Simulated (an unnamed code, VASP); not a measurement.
# Two plane-wave programs on Hg

INCAR

```
SYSTEM = Hg
PREC = Accurate
ENCUT = 600
EDIFF = 1E-7
ISMEAR = -1
SIGMA = 0.1
LREAL = .False.
LASPH = .True.
NELM = 80
ALGO = Normal
ISIF = 3
LWAVE = .False.
LCHARG = .False.
GGA = RP
IBRION = 2
NSW = 80
EDIFFG = -0.01
```

Contents of KPOINTS:

```
regular mesh
0
Gamma
  12 12 12
  0 0 0
```

File POSCAR:

```
Hg
1.0
    0.0000000000      2.2595506664      2.2595506664
    2.2595506664      0.0000000000      2.2595506664
    2.2595506664      2.2595506664      0.0000000000
Hg
1
Direct
    0.0000000000      0.0000000000      0.0000000000
```

Input for the unnamed code:

```yaml
crystal:
  lattice:
    - [0.0, 2.2595506664, 2.2595506664]
    - [2.2595506664, 0.0, 2.2595506664]
    - [2.2595506664, 2.2595506664, 0.0]
  atoms:
    - { symbol: Hg, position: [0.0, 0.0, 0.0] }
hamiltonian:
  xc: rpbe
  pseudopotentials:
    kind: paw
    paw:
      Hg: "pseudopotentials/Hg.paw"
basis:
  ecutwfc: 420
  fft_grid_basis: typed
kpoints:
  mp_grid: { grid: [12, 12, 12], shift: [0, 0, 0] }
magnetization:
  spin_polarized: false
scf:
  occupations: { method: fermi_dirac, width: 0.1 }
relax:
  max_steps: 60
  f_tol: 0.01
  cell: {}
```

Alike in both runs: task relaxation of cell and atoms; functional RPBE; k mesh 12 × 12 × 12; occupations fermi-dirac, width 0.1 eV; no spin polarisation.

|  | VASP | unnamed code |
| --- | --- | --- |
| version | VASP 6.6.1 | unnamed code |
| potentials or method | VASP PAW PBE potentials, release 64 (Hg), cutoff 600 eV | plane waves (420 eV) with PAW, scalar-relativistic |
| valence electrons in the cell | 12 | 20 |

|  | VASP | unnamed code | unnamed code less VASP |
| --- | --- | --- | --- |
| relaxed volume (Å³/atom) | 61.68 | 97.31 | +35.629 |
| relaxed cell length with the largest relative difference (Å) | 4.435 | 5.163 | +0.7279 |

VASP's potentials were made for PBE, not for RPBE. One of these differences is far larger than is usual between the two programs; its cause wasn't traced. VASP's potentials hold 12 valence electrons a cell and the unnamed code's 20, so a difference there can come from the potentials and not from the codes.

Spin-orbit coupling is off throughout. Noted on VASP's run: the volume moved by over 15 %.
